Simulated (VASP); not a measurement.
# CsAg3 (Pm-3m) in VASP: notebook

CsAg3 is run at these levels: LDA; tasks: single point.

Program: VASP 6.6.1. These are calculated values, not measurements. Logs are shortened: lines on timing, memory, paths and dates and some standing lists are left out, and cuts for length are marked.

### Step 1. The cell of the first run

Symmetry: Pm-3m, No. 221, cubic system. Conventional cell: a = 4.515 Å, b = 4.515 Å, c = 4.515 Å, α = 90.00°, β = 90.00°, γ = 90.00°. Cs (site symmetry m-3m) has 12 Ag at 3.19 Å within 4.2 Å. Ag (site symmetry 4/mmm) has 4 Cs at 3.19 Å and 8 Ag at 3.19 Å within 4.2 Å.

### Step 2. Single point, LDA

Contents of INCAR:

```
SYSTEM = CsAg3
  ALGO = Normal
  EDIFF = 1E-6
  ENCUT = 500
  GGA = CA
  GGA_COMPAT = .False.
  ISIF = 2
  ISMEAR = -1
  LASPH = .True.
  LCHARG = .False.
  LREAL = .False.
  LWAVE = .False.
  NBANDS = 29
  NELM = 120
  PREC = Accurate
  SIGMA = 0.1
```

Contents of KPOINTS:

```
k-points
0
Gamma
  4 4 4
  0 0 0
```

Contents of POSCAR:

```
CsAg3
1.0
    4.5151093846      0.0000000000      0.0000000000
    0.0000000000      4.5151093846      0.0000000000
    0.0000000000      0.0000000000      4.5151093846
Cs Ag
1 3
Direct
    0.0000000000      0.0000000000      0.0000000000
    0.0000000000      0.5000000000      0.5000000000
    0.5000000000      0.0000000000      0.5000000000
    0.5000000000      0.5000000000      0.0000000000
```

Potentials or basis: VASP PAW LDA potentials, release 64 (Cs_sv, Ag).

Started as:

```sh
cat potpaw_LDA.64/Cs_sv/POTCAR potpaw_LDA.64/Ag/POTCAR > POTCAR
mpirun -np 1 vasp_std > vasp.out
```

OUTCAR:

```text
SYSTEM = CsAg3
   EDIFF = 1E-6
   ENCUT = 500
   GGA = CA
   ISIF = 2
   ISMEAR = -1
   LASPH = .True.
   LREAL = .False.
   NELM = 120
   PREC = Accurate

 ion  position               nearest neighbor table
   1  0.000  0.000  0.000-   2 3.19   3 3.19   4 3.19   2 3.19   3 3.19   2 3.19   4 3.19   2 3.19
                             3 3.19   4 3.19   3 3.19   4 3.19
   2  0.000  0.500  0.500-   1 3.19   3 3.19   4 3.19   1 3.19   4 3.19   1 3.19   3 3.19   1 3.19
                             3 3.19   4 3.19   4 3.19   3 3.19
   3  0.500  0.000  0.500-   1 3.19   2 3.19   4 3.19   1 3.19   4 3.19   2 3.19   4 3.19   4 3.19
                             1 3.19   2 3.19   1 3.19   2 3.19
   4  0.500  0.500  0.000-   1 3.19   2 3.19   3 3.19   2 3.19   3 3.19   1 3.19   3 3.19   3 3.19
                             1 3.19   2 3.19   2 3.19   1 3.19

  LATTYP: Found a simple cubic cell.
 ALAT       =     4.5151093846

  Lattice vectors:

 A1 = (   4.5151093846,   0.0000000000,   0.0000000000)
 A2 = (   0.0000000000,   4.5151093846,   0.0000000000)
 A3 = (   0.0000000000,   0.0000000000,   4.5151093846)

Analysis of symmetry for initial positions (statically):
=====================================================================
 Subroutine PRICEL returns:
 Original cell was already a primitive cell.

 Routine SETGRP: Setting up the symmetry group for a
 simple cubic supercell.

 Subroutine GETGRP returns: Found 48 space group operations
 (whereof 48 operations were pure point group operations)
 out of a pool of 48 trial point group operations.

The static configuration has the point symmetry O_h .

Analysis of symmetry for dynamics (positions and initial velocities):
=====================================================================
 Subroutine PRICEL returns:
 Original cell was already a primitive cell.

 Routine SETGRP: Setting up the symmetry group for a
 simple cubic supercell.

 Subroutine GETGRP returns: Found 48 space group operations
 (whereof 48 operations were pure point group operations)
 out of a pool of 48 trial point group operations.

The dynamic configuration has the point symmetry O_h .

 Subroutine INISYM returns: Found 48 space group operations
 (whereof 48 operations are pure point group operations),
 and found     1 'primitive' translations

----------------------------------------------------------------------------------------

                                     Primitive cell

  volume of cell :      92.0460

  direct lattice vectors                    reciprocal lattice vectors
     4.515109385  0.000000000  0.000000000     0.221478577  0.000000000  0.000000000
     0.000000000  4.515109385  0.000000000     0.000000000  0.221478577  0.000000000
     0.000000000  0.000000000  4.515109385     0.000000000  0.000000000  0.221478577

  length of vectors
     4.515109385  4.515109385  4.515109385     0.221478577  0.221478577  0.221478577

  position of ions in fractional coordinates (direct lattice)
     0.000000000  0.000000000  0.000000000
     0.000000000  0.500000000  0.500000000
     0.500000000  0.000000000  0.500000000
     0.500000000  0.500000000  0.000000000

  ion indices of the primitive-cell ions
   primitive index   ion index
                 1           1
                 2           2
                 3           3
                 4           4

----------------------------------------------------------------------------------------

 KPOINTS: k-points

Automatic generation of k-mesh.
 Grid dimensions read from file:
 generate k-points for:    4    4    4

 Generating k-lattice:

  Cartesian coordinates                     Fractional coordinates (reciprocal lattice)
     0.055369644  0.000000000  0.000000000     0.250000000  0.000000000  0.000000000
     0.000000000  0.055369644  0.000000000     0.000000000  0.250000000  0.000000000
     0.000000000  0.000000000  0.055369644     0.000000000  0.000000000  0.250000000

  Length of vectors
     0.055369644  0.055369644  0.055369644

  Shift w.r.t. Gamma in fractional coordinates (k-lattice)
     0.000000000  0.000000000  0.000000000

 Subroutine IBZKPT returns following result:
 ===========================================

 Found     10 irreducible k-points:

 Following reciprocal coordinates:
            Coordinates               Weight
  0.000000  0.000000  0.000000      1.000000
  0.250000  0.000000  0.000000      6.000000
  0.500000  0.000000  0.000000      3.000000
  0.250000  0.250000  0.000000     12.000000
  0.500000  0.250000  0.000000     12.000000
  0.500000  0.500000  0.000000      3.000000
  0.250000  0.250000  0.250000      8.000000
  0.500000  0.250000  0.250000     12.000000
  0.500000  0.500000  0.250000      6.000000
  0.500000  0.500000  0.500000      1.000000
   k-points           NKPTS =     10   k-points in BZ     NKDIM =     10   number of bands    NBANDS=     29
   number of dos      NEDOS =    301   number of ions     NIONS =      4
   total plane-waves  NPLWV =  46656
   dimension x,y,z NGX =    36 NGY =   36 NGZ =   36
   dimension x,y,z NGXF=    72 NGYF=   72 NGZF=   72
   ions per type =               1   3
   NGX,Y,Z   is equivalent  to a cutoff of  13.26, 13.26, 13.26 a.u.
   NGXF,Y,Z  is equivalent  to a cutoff of  26.51, 26.51, 26.51 a.u.
 SYSTEM =  CsAg3
   PREC   = accura    normal or accurate (medium, high low for compatibility)
   ISTART =      0    job   : 0-new  1-cont  2-samecut
   ICHARG =      2    charge: 1-file 2-atom 10-const
   ISPIN  =      1    spin polarized calculation?
   LNONCOLLINEAR =      F non collinear calculations
   LSORBIT =      F    spin-orbit coupling
   LASPH  =      T    aspherical Exc in radial PAW
   ENCUT  =  500.0 eV  36.75 Ry    6.06 a.u.   8.23  8.23  8.23*2*pi/ulx,y,z
   NELM   =    120;   NELMIN=  2; NELMDL= -5     # of ELM steps
   EDIFF  = 0.1E-05   stopping-criterion for ELM
   LREAL  =      F    real-space projection
   EDIFFG = 0.1E-04   stopping-criterion for IOM
   NSW    =      0    number of steps for IOM
   IBRION =     -1    ionic relax: 0-MD 1-quasi-New 2-CG
   NFREE  =      0    steps in history (QN), initial steepest desc. (CG)
   ISIF   =      2    stress and relaxation
   ISYM   =      2    0-nonsym 1-usesym 2-fastsym
   POTIM  = 0.5000    time-step for ionic-motion
   TEBEG  =    0.0;   TEEND  =   0.0 temperature during run
   PSTRESS=    0.0 pullay stress
   NELECT =      42.0000    total number of electrons
   NUPDOWN=      -1.0000    fix difference up-down
   EMIN   =  10.00;   EMAX   =-10.00  energy-range for DOS
   EFERMI =   0.00;   METHOD = LEGACY
   ISMEAR =    -1;   SIGMA  =   0.10  broadening in eV -4-tet -1-fermi 0-gaus
   EFERMI_NEDOS =   21; number of points for ismear=-14 and -15
   IALGO  =     38    algorithm
   IMIX   =      4    mixing-type and parameters
     AMIX     =   0.40;   BMIX     =  1.00
     AMIX_MAG =   1.60;   BMIX_MAG =  1.00
  volume/ion in A,a.u.               =      23.01       155.29
  Fermi-wavevector in a.u.,A,eV,Ry     =   1.260346  2.381708 21.612461  1.588471
  Thomas-Fermi vector in A             =   2.393860
   LORBIT       =      0    0 simple, 1 ext, 2 COOP (PROOUT), +10 PAW based schemes
   GGA     = CA    functional components
   LHFCALC =     F    Hartree Fock is set to
   AEXX    =    0.0000 exact exchange contribution
   IVDW    =     0    specifies the selected vdW correction
   LEPSILON=     F    determine dielectric tensor
   LRPA    =     F    only Hartree local field effects (RPA)
 non-spin polarized calculation
  energy-cutoff  :      500.00
  volume of cell :       92.05
 maximum number of plane-waves:      2360
 NGX is ok and might be reduce to    36

 number of electron      41.9999998 magnetization

 Free energy of the ion-electron system (eV)
  ---------------------------------------------------
  ext. energy  EPLUGINS =         0.00000000
  ---------------------------------------------------
  free energy    TOTEN  =        -9.67839256 eV

  energy without entropy =       -9.60069656  energy(sigma->0) =       -9.63954456

 E-fermi :   6.1028     XC(G=0): -11.0726

 val. band max:        6.0184442407   @ k =   0.5000   0.5000   0.2500
 cond. band min:       6.2289118179   @ k =   0.5000   0.2500   0.2500
 fundamental gap:      0.2104675772
 Fermi energy:         6.1028231961

 k-point     1 :       0.0000    0.0000    0.0000
  band No.  band energies     occupation
      1     -16.1173      2.00000
      2      -3.0823      2.00000
      3      -3.0823      2.00000
      4      -3.0823      2.00000
      5       0.0994      2.00000
      6       0.3392      2.00000
[... 21 lines left out ...]
     28      12.9729      0.00000
     29      13.1075      0.00000

 k-point     2 :       0.2500    0.0000    0.0000
  band No.  band energies     occupation
      1     -16.0918      2.00000
      2      -3.6808      2.00000
      3      -3.1683      2.00000
      4      -3.1683      2.00000
      5       0.4245      2.00000
      6       0.5122      2.00000
[... 21 lines left out ...]
     28      11.8305      0.00000
     29      12.8637      0.00000

 k-point     3 :       0.5000    0.0000    0.0000
  band No.  band energies     occupation
      1     -16.0659      2.00000
      2      -4.1316      2.00000
      3      -3.2471      2.00000
      4      -3.2471      2.00000
      5       0.6456      2.00000
      6       0.7667      2.00000
[... 21 lines left out ...]
     28      12.4887      0.00000
     29      12.7599      0.00000

 k-point     4 :       0.2500    0.2500    0.0000
  band No.  band energies     occupation
      1     -16.0701      2.00000
      2      -3.7250      2.00000
      3      -3.5212      2.00000
      4      -3.2359      2.00000
      5       0.5612      2.00000
      6       0.7022      2.00000
[... 149 lines left out ...]
     28      13.3182      0.00000
     29      13.8036      0.00000

 k-point     9 :       0.5000    0.5000    0.2500
  band No.  band energies     occupation
      1     -16.0207      2.00000
      2      -3.7088      2.00000
      3      -3.7088      2.00000
      4      -3.4448      2.00000
      5       0.6100      2.00000
      6       0.6677      2.00000
[... 21 lines left out ...]
     28      14.0005      0.00000
     29      14.6293      0.00000

 k-point    10 :       0.5000    0.5000    0.5000
  band No.  band energies     occupation
      1     -16.0109      2.00000
      2      -3.5410      2.00000
      3      -3.5410      2.00000
      4      -3.5410      2.00000
      5       0.3957      2.00000
      6       0.3957      2.00000
[... 21 lines left out ...]
     28      13.9226      0.00000
     29      16.0192      0.00000

------------------------ aborting loop because EDIFF is reached ----------------------------------------

  FORCE on cell =-STRESS in cart. coord.  units (eV):
  Direction    XX          YY          ZZ          XY          YZ          ZX
  --------------------------------------------------------------------------------------
  -------------------------------------------------------------------------------------
  Total        0.2133446      0.2133446      0.2133446      0.0000000      0.0000000     -0.0000000
  in kB        3.7135348      3.7135348      3.7135348      0.0000000      0.0000000     -0.0000000
  external PRESSURE =       3.7135348 kB  Pullay stress =       0.0000000 kB

 VOLUME and BASIS-vectors are now :
 -----------------------------------------------------------------------------
  energy-cutoff  :      500.00
  volume of cell :       92.05
      direct lattice vectors                 reciprocal lattice vectors
     4.515109385  0.000000000  0.000000000     0.221478577  0.000000000  0.000000000
     0.000000000  4.515109385  0.000000000     0.000000000  0.221478577  0.000000000
     0.000000000  0.000000000  4.515109385     0.000000000  0.000000000  0.221478577

 POSITION                                       TOTAL-FORCE (eV/Angst)
 -----------------------------------------------------------------------------------
      0.00000      0.00000      0.00000         0.000000      0.000000      0.000000
      0.00000      2.25755      2.25755         0.000000      0.000000      0.000000
      2.25755      0.00000      2.25755         0.000000      0.000000      0.000000
      2.25755      2.25755      0.00000         0.000000      0.000000      0.000000
 -----------------------------------------------------------------------------------
    total drift:                                0.000000      0.000000      0.000000

  FREE ENERGIE OF THE ION-ELECTRON SYSTEM (eV)
  ---------------------------------------------------
  free  energy   TOTEN  =        -9.6783925571 eV

  energy  without entropy=       -9.6006965586  energy(sigma->0) =       -9.63954456
```

Wall time 34 s (1 thread of Intel Xeon 8481C, shared host); peak memory 0.18 GiB.

What came out:

| Property | Result |
| --- | --- |
| Free energy | -9.6784 eV |
| Pressure | 0.4 GPa |
| Band gap on the k mesh | zero (bands 21 and 22 overlap by 1.81 eV) |

Levels at points of the mesh, in eV from the Fermi level:
```tsv
k point	band 19	band 20	band 21	band 22	band 23	band 24
(0.00, 0.00, 0.00)	-3.74	-3.74	1.51	1.51	2.65	2.65
(0.50, 0.00, 0.00)	-3.74	-2.98	-2.07	1.69	1.69	2.01
(0.50, 0.50, 0.00)	-4.08	-3.40	-0.35	0.26	0.26	2.96
(0.50, 0.50, 0.50)	-3.91	-0.74	-0.30	-0.30	-0.30	2.98
```

Caveat: spin-orbit coupling is left out, which moves the levels of the heavy elements.

### Step 3. Single point, LDA

This run uses another cell than the first one, of 23.47 Å³/atom.

Contents of INCAR:

```
SYSTEM = CsAg3
PREC = Accurate
ENCUT = 500
EDIFF = 1E-6
ISMEAR = -1
SIGMA = 0.1
LREAL = .FALSE.
LASPH = .TRUE.
NELM = 120
ALGO = Normal
ISIF = 2
LWAVE = .FALSE.
LCHARG = .TRUE.
LELF = .TRUE.
LVHAR = .TRUE.
NBANDS = 29
GGA_COMPAT = .FALSE.
```

Contents of KPOINTS:

```
regular mesh
0
G
  5 5 5
  0 0 0
```

Contents of POSCAR:

```
CsAg3
1.0
    4.5450116427      0.0000000000      0.0000000000
    0.0000000000      4.5450116427      0.0000000000
    0.0000000000      0.0000000000      4.5450116427
Cs Ag
1 3
Direct
    0.0000000000      0.0000000000      0.0000000000
    0.0000000000      0.5000000000      0.5000000000
    0.5000000000      0.0000000000      0.5000000000
    0.5000000000      0.5000000000      0.0000000000
```

Potentials or basis: VASP PAW LDA potentials, release 64 (Cs_sv, Ag).

Started as:

```sh
cat potpaw_LDA.64/Cs_sv/POTCAR potpaw_LDA.64/Ag/POTCAR > POTCAR
mpirun -np 1 vasp_std > vasp.out
```

It took 22 s on 1 thread of Intel Xeon 8481C, shared host; peak memory 0.18 GiB.

The run converged. Its results:

- Free energy: -9.7726 eV
- Pressure: 0.0 GPa
- Band gap on the k mesh: zero (bands 21 and 22 overlap by 1.71 eV)

Levels at points of the mesh, in eV from the Fermi level:
```tsv
k point	band 17	band 18	band 19	band 20	band 21	band 22	band 23	band 24	band 25	band 26
(0.00, 0.00, 0.00)	-3.98	-3.71	-3.71	-3.71	1.48	1.48	2.62	2.62	2.62	6.80
```

Caveat: spin-orbit coupling is left out, which moves the levels of the heavy elements.

The gap in the log of VASP goes by the Fermi energy; the results here count the filled bands.